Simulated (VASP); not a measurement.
# Ra2HN: single point with PBE

Crystal: Ra2HN.

```
CELL_PARAMETERS angstrom
2.16024 1.24721 7.33065
-2.16024 1.24721 7.33065
0.00000 -2.49443 7.33065
ATOMIC_POSITIONS crystal
Ra 0.24004 0.24004 0.24004
Ra 0.75996 0.75996 0.75996
H 0.00000 0.00000 0.00000
N 0.50000 0.50000 0.50000
```

```yaml
Program: VASP 6.6.1
Task: single point
Functional: PBE
Potentials_or_basis: VASP PAW PBE potentials, release 64 (Ra_sv, H, N)
Cutoff: 520 eV
k_mesh: 6 × 6 × 6
Occupations: gaussian, width 0.05 eV
Spin: no spin polarisation
Dipole_correction: no
Further_INCAR_settings: ALGO = Normal; EDIFF = 1e-06; NBANDS = 21
```

* Pressure: -3.4 GPa
* Largest force: 0.455 eV/Å
* Band gap on the k mesh: 0.76 eV (least direct gap 1.24 eV)

Forces on the atoms (eV/Å):
```
Ra   0.000  0.000 -0.455
Ra   0.000  0.000  0.455
H    0.000  0.000  0.000
N    0.000  0.000  0.000
```

Stress tensor (GPa, compression positive):
```
-3.46  0.00  0.00
 0.00 -3.46  0.00
 0.00  0.00 -3.27
```

Levels at points of the mesh, in eV from the valence-band top:
```
           k point  band 11  band 12  band 13  band 14  band 15  band 16
(0.00, 0.00, 0.00)    -1.53    -0.50    -0.50     2.59     2.61     3.55
(0.50, 0.00, 0.00)    -0.83    -0.23     0.00     1.26     2.34     2.89
(0.50, 0.50, 0.00)    -1.31    -0.29    -0.18     1.20     2.18     3.61
(0.50, 0.50, 0.50)    -0.88    -0.48    -0.48     0.76     3.03     3.69
```

Run time: 5.9 min on 1 thread of Intel(R) Xeon(R) Platinum 8259CL CPU @ 2.50GHz (Skylake/Cascade Lake), with other jobs on the host, peak memory 0.54 GiB.

Caveat: the cell stands under tension; spin-orbit coupling is left out, which moves the levels of the heavy elements. A k mesh can miss the band edges.
